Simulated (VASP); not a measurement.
# Al2SnS4 (R-3m) in VASP: single point with PBEsol

Aim: the single point of Al2SnS4 with PBEsol.

Everything below comes from runs of VASP 6.6.1. Logs are shortened: lines on timing, memory, paths and dates and some standing lists are left out, and cuts for length are marked.

## (1) The cell of the first run

The structure is trigonal, space group R-3m (No. 166). Conventional cell: a = 3.569 Å, b = 3.569 Å, c = 38.221 Å, α = 90.00°, β = 90.00°, γ = 120.00°. Al (site symmetry 3m) has 6 S at 2.34 to 2.59 Å within 3.1 Å. Sn (site symmetry -3m) has 6 S at 2.85 Å and 6 Sn at 3.57 Å within 3.8 Å. Within 3.1 Å of S (site symmetry 3m) lie 3 Al at 2.34 Å. S (site symmetry 3m) has 3 Al at 2.59 Å and 3 Sn at 2.85 Å and 3 S at 3.38 Å within 3.4 Å.

## (2) Single point, PBEsol

Contents of INCAR:

```
PREC = Accurate
ENCUT = 520
EDIFF = 1E-6
ISMEAR = -1
SIGMA = 0.03
LREAL = F
LASPH = T
NELM = 100
ALGO = Normal
ISIF = 2
LWAVE = F
LCHARG = T
GGA = PS
LELF = T
LVHAR = T
NBANDS = 31
```

Contents of KPOINTS:

```
regular mesh
0
Gamma
  6 6 6
```

Contents of POSCAR:

```
Al2SnS4
1.0
    1.7846392854      1.0303619719     12.7404204115
   -1.7846392854      1.0303619719     12.7404204115
    0.0000000000     -2.0607239437     12.7404204115
Al Sn S
2 1 4
Direct
    0.5741248460      0.5741248460      0.5741248460
    0.4258751540      0.4258751540      0.4258751540
    0.0000000000      0.0000000000      0.0000000000
    0.8786545910      0.8786545910      0.8786545910
    0.7180402980      0.7180402980      0.7180402980
    0.2819597020      0.2819597020      0.2819597020
    0.1213454090      0.1213454090      0.1213454090
```

Potentials or basis: VASP PAW PBE potentials, release 64 (Al, Sn_d, S).

Command:

```console
cat potpaw_PBE.64/Al/POTCAR potpaw_PBE.64/Sn_d/POTCAR potpaw_PBE.64/S/POTCAR > POTCAR
mpirun -np 1 vasp_std > vasp.out
```

OUTCAR:

```text
PREC = Accurate
   ENCUT = 520
   EDIFF = 1E-6
   ISMEAR = -1
   LREAL = F
   LASPH = T
   NELM = 100
   ISIF = 2
   GGA = PS

 ion  position               nearest neighbor table
   1  0.574  0.574  0.574-   4 2.34   4 2.34   4 2.34   6 2.59   6 2.59   6 2.59
   2  0.426  0.426  0.426-   7 2.34   7 2.34   7 2.34   5 2.59   5 2.59   5 2.59
   3  0.000  0.000  0.000-   5 2.85   5 2.85   6 2.85   6 2.85   5 2.85   6 2.85
   4  0.879  0.879  0.879-   1 2.34   1 2.34   1 2.34
   5  0.718  0.718  0.718-   2 2.59   2 2.59   2 2.59   3 2.85   3 2.85   3 2.85
   6  0.282  0.282  0.282-   1 2.59   1 2.59   1 2.59   3 2.85   3 2.85   3 2.85
   7  0.121  0.121  0.121-   2 2.34   2 2.34   2 2.34

  LATTYP: Found a trigonal (rhomboedric) cell.
 ALAT       =    12.9060023026
 COS(alpha) =     0.9617573995

  Lattice vectors:

 A1 = (   1.7846392854,   1.0303619719,  12.7404204115)
 A2 = (  -1.7846392854,   1.0303619719,  12.7404204115)
 A3 = (   0.0000000000,  -2.0607239437,  12.7404204115)

Analysis of symmetry for initial positions (statically):
=====================================================================
 Subroutine PRICEL returns:
 Original cell was already a primitive cell.

 Routine SETGRP: Setting up the symmetry group for a
 trigonal (rhombohedral) supercell.

 Subroutine GETGRP returns: Found 12 space group operations
 (whereof 12 operations were pure point group operations)
 out of a pool of 12 trial point group operations.

The static configuration has the point symmetry D_3d.

Analysis of symmetry for dynamics (positions and initial velocities):
=====================================================================
 Subroutine PRICEL returns:
 Original cell was already a primitive cell.

 Routine SETGRP: Setting up the symmetry group for a
 trigonal (rhombohedral) supercell.

 Subroutine GETGRP returns: Found 12 space group operations
 (whereof 12 operations were pure point group operations)
 out of a pool of 12 trial point group operations.

The dynamic configuration has the point symmetry D_3d.

 Subroutine INISYM returns: Found 12 space group operations
 (whereof 12 operations are pure point group operations),
 and found     1 'primitive' translations

----------------------------------------------------------------------------------------

                                     Primitive cell

  volume of cell :     140.5644

  direct lattice vectors                    reciprocal lattice vectors
     1.784639285  1.030361972 12.740420412     0.280168662  0.161755452  0.026163449
    -1.784639285  1.030361972 12.740420412    -0.280168662  0.161755452  0.026163449
     0.000000000 -2.060723944 12.740420412     0.000000000 -0.323510904  0.026163449

  length of vectors
    12.906002303 12.906002303 12.906002303     0.324567144  0.324567144  0.324567144

  position of ions in fractional coordinates (direct lattice)
     0.574124846  0.574124846  0.574124846
     0.425875154  0.425875154  0.425875154
     0.000000000  0.000000000  0.000000000
     0.878654591  0.878654591  0.878654591
     0.718040298  0.718040298  0.718040298
     0.281959702  0.281959702  0.281959702
     0.121345409  0.121345409  0.121345409

  ion indices of the primitive-cell ions
   primitive index   ion index
                 1           1
                 2           2
                 3           3
                 4           4
                 5           5
                 6           6
                 7           7

----------------------------------------------------------------------------------------

 KPOINTS: regular mesh

Automatic generation of k-mesh.
 Grid dimensions read from file:
 generate k-points for:    6    6    6

 Generating k-lattice:

  Cartesian coordinates                     Fractional coordinates (reciprocal lattice)
     0.046694777  0.026959242  0.004360575     0.166666667  0.000000000  0.000000000
    -0.046694777  0.026959242  0.004360575     0.000000000  0.166666667  0.000000000
     0.000000000 -0.053918484  0.004360575     0.000000000  0.000000000  0.166666667

  Length of vectors
     0.054094524  0.054094524  0.054094524

  Shift w.r.t. Gamma in fractional coordinates (k-lattice)
     0.000000000  0.000000000  0.000000000

 Subroutine IBZKPT returns following result:
 ===========================================

 Found     32 irreducible k-points:

 Following reciprocal coordinates:
            Coordinates               Weight
  0.000000  0.000000  0.000000      1.000000
  0.166667 -0.000000  0.000000      6.000000
  0.333333 -0.000000  0.000000      6.000000
  0.500000  0.000000  0.000000      3.000000
  0.166667  0.166667  0.000000      6.000000
  0.333333  0.166667  0.000000     12.000000
[... 16 lines left out ...]
  0.500000  0.500000  0.166667      6.000000
 -0.333333  0.500000  0.166667     12.000000
 [... further k-points ...]
   k-points           NKPTS =     32   k-points in BZ     NKDIM =     32   number of bands    NBANDS=     31
   number of dos      NEDOS =    301   number of ions     NIONS =      7
   total plane-waves  NPLWV = 884736
   dimension x,y,z NGX =    96 NGY =   96 NGZ =   96
   dimension x,y,z NGXF=   192 NGYF=  192 NGZF=  192
   ions per type =               2   1   4
   NGX,Y,Z   is equivalent  to a cutoff of  12.37, 12.37, 12.37 a.u.
   NGXF,Y,Z  is equivalent  to a cutoff of  24.73, 24.73, 24.73 a.u.
 SYSTEM =  unknown system
   PREC   = accura    normal or accurate (medium, high low for compatibility)
   ISTART =      0    job   : 0-new  1-cont  2-samecut
   ICHARG =      2    charge: 1-file 2-atom 10-const
   ISPIN  =      1    spin polarized calculation?
   LNONCOLLINEAR =      F non collinear calculations
   LSORBIT =      F    spin-orbit coupling
   LASPH  =      T    aspherical Exc in radial PAW
   ENCUT  =  520.0 eV  38.22 Ry    6.18 a.u.  24.00 24.00 24.00*2*pi/ulx,y,z
   NELM   =    100;   NELMIN=  2; NELMDL= -5     # of ELM steps
   EDIFF  = 0.1E-05   stopping-criterion for ELM
   LREAL  =      F    real-space projection
   EDIFFG = 0.1E-04   stopping-criterion for IOM
   NSW    =      0    number of steps for IOM
   IBRION =     -1    ionic relax: 0-MD 1-quasi-New 2-CG
   NFREE  =      0    steps in history (QN), initial steepest desc. (CG)
   ISIF   =      2    stress and relaxation
   ISYM   =      2    0-nonsym 1-usesym 2-fastsym
   POTIM  = 0.5000    time-step for ionic-motion
   TEBEG  =    0.0;   TEEND  =   0.0 temperature during run
   PSTRESS=    0.0 pullay stress
   NELECT =      44.0000    total number of electrons
   NUPDOWN=      -1.0000    fix difference up-down
   EMIN   =  10.00;   EMAX   =-10.00  energy-range for DOS
   EFERMI =   0.00;   METHOD = LEGACY
   ISMEAR =    -1;   SIGMA  =   0.03  broadening in eV -4-tet -1-fermi 0-gaus
   EFERMI_NEDOS =   21; number of points for ismear=-14 and -15
   IALGO  =     38    algorithm
   IMIX   =      4    mixing-type and parameters
     AMIX     =   0.40;   BMIX     =  1.00
     AMIX_MAG =   1.60;   BMIX_MAG =  1.00
  volume/ion in A,a.u.               =      20.08       135.51
  Fermi-wavevector in a.u.,A,eV,Ry     =   1.111563  2.100549 16.810973  1.235572
  Thomas-Fermi vector in A             =   2.248127
   LORBIT       =      0    0 simple, 1 ext, 2 COOP (PROOUT), +10 PAW based schemes
   GGA     = PS    functional components
   LHFCALC =     F    Hartree Fock is set to
   AEXX    =    0.0000 exact exchange contribution
   IVDW    =     0    specifies the selected vdW correction
   LEPSILON=     F    determine dielectric tensor
   LRPA    =     F    only Hartree local field effects (RPA)
 non-spin polarized calculation
  energy-cutoff  :      520.00
  volume of cell :      140.56
 maximum number of plane-waves:      3834
   NGX = 47   NGY = 47   NGZ = 47

 number of electron      44.0000002 magnetization

 Free energy of the ion-electron system (eV)
  ---------------------------------------------------
  ext. energy  EPLUGINS =         0.00000000
  ---------------------------------------------------
  free energy    TOTEN  =       -35.65550527 eV

  energy without entropy =      -35.65507660  energy(sigma->0) =      -35.65529093

 E-fermi :   6.1320     XC(G=0):  -9.8546

 val. band max:        6.0909175906   @ k =   0.5000   0.5000   0.5000
 cond. band min:       6.2224446691   @ k =   0.5000   0.5000   0.0000
 fundamental gap:      0.1315270785
 Fermi energy:         6.1320367885

 k-point     1 :       0.0000    0.0000    0.0000
  band No.  band energies     occupation
      1     -15.8679      2.00000
      2     -15.8679      2.00000
      3     -15.8352      2.00000
      4     -15.7868      2.00000
      5     -15.7868      2.00000
      6      -8.8594      2.00000
[... 23 lines left out ...]
     30      11.0666      0.00000
     31      11.9652      0.00000

 k-point     2 :       0.1667   -0.0000    0.0000
  band No.  band energies     occupation
      1     -15.8736      2.00000
      2     -15.8462      2.00000
      3     -15.8210      2.00000
      4     -15.8019      2.00000
      5     -15.7898      2.00000
      6      -8.5587      2.00000
[... 23 lines left out ...]
     30      11.6080      0.00000
     31      11.7872      0.00000

 k-point     3 :       0.3333   -0.0000    0.0000
  band No.  band energies     occupation
      1     -15.8895      2.00000
      2     -15.8310      2.00000
      3     -15.8031      2.00000
      4     -15.7950      2.00000
      5     -15.7893      2.00000
      6      -7.7692      2.00000
[... 703 lines left out ...]
     30      11.5911      0.00000
     31      12.2721      0.00000

 k-point    24 :      -0.3333    0.5000    0.1667
  band No.  band energies     occupation
      1     -15.8750      2.00000
      2     -15.8359      2.00000
      3     -15.8098      2.00000
      4     -15.8007      2.00000
      5     -15.7746      2.00000
      6      -7.1936      2.00000
[... 23 lines left out ...]
     30      11.5959      0.00000
     31      12.0840      0.00000

 [... further k-points ...]

------------------------ aborting loop because EDIFF is reached ----------------------------------------

  FORCE on cell =-STRESS in cart. coord.  units (eV):
  Direction    XX          YY          ZZ          XY          YZ          ZX
  --------------------------------------------------------------------------------------
  -------------------------------------------------------------------------------------
  Total       -0.0353381     -0.0353381      0.0081917      0.0000000      0.0000000      0.0000000
  in kB       -0.4027904     -0.4027904      0.0933701      0.0000000      0.0000000      0.0000000
  external PRESSURE =      -0.2374036 kB  Pullay stress =       0.0000000 kB

 VOLUME and BASIS-vectors are now :
 -----------------------------------------------------------------------------
  energy-cutoff  :      520.00
  volume of cell :      140.56
      direct lattice vectors                 reciprocal lattice vectors
     1.784639285  1.030361972 12.740420412     0.280168662  0.161755452  0.026163449
    -1.784639285  1.030361972 12.740420412    -0.280168662  0.161755452  0.026163449
     0.000000000 -2.060723944 12.740420412     0.000000000 -0.323510904  0.026163449

 POSITION                                       TOTAL-FORCE (eV/Angst)
 -----------------------------------------------------------------------------------
      0.00000      0.00000     21.94378         0.000000     -0.000000     -0.009137
      0.00000      0.00000     16.27749         0.000000      0.000000      0.009137
      0.00000      0.00000      0.00000         0.000000     -0.000000      0.000000
      0.00000      0.00000     33.58329         0.000000      0.000000      0.003269
      0.00000      0.00000     27.44441         0.000000      0.000000      0.004142
      0.00000      0.00000     10.77686         0.000000     -0.000000     -0.004142
      0.00000      0.00000      4.63797         0.000000     -0.000000     -0.003269
 -----------------------------------------------------------------------------------
    total drift:                                0.000000     -0.000000     -0.000000

  FREE ENERGIE OF THE ION-ELECTRON SYSTEM (eV)
  ---------------------------------------------------
  free  energy   TOTEN  =       -35.6555052722 eV

  energy  without entropy=      -35.6550765970  energy(sigma->0) =      -35.65529093
```

Wall time 25 min (1 thread of Intel Xeon 6975P-C (Granite Rapids), shared host); peak memory 1.5 GiB.

What came out:

```yaml
Free_energy: -35.6555 eV
Pressure: 0.0 GPa
Largest_force: 0.009 eV/Å
Band_gap_on_the_k_mesh: 0.13 eV (least direct gap 1.33 eV)
```

Forces on the atoms (eV/Å):
```
Al   0.000  0.000 -0.009
Al   0.000  0.000  0.009
Sn   0.000  0.000  0.000
S    0.000  0.000  0.003
S    0.000  0.000  0.004
S    0.000  0.000 -0.004
S    0.000  0.000 -0.003
```

Caveat: semilocal functionals underestimate gaps, and a narrow one can read as zero; the PAW data sets were made with another functional, which shifts forces and pressure a little; spin-orbit coupling is left out, which moves the levels of the heavy elements. A k mesh can miss the band edges.
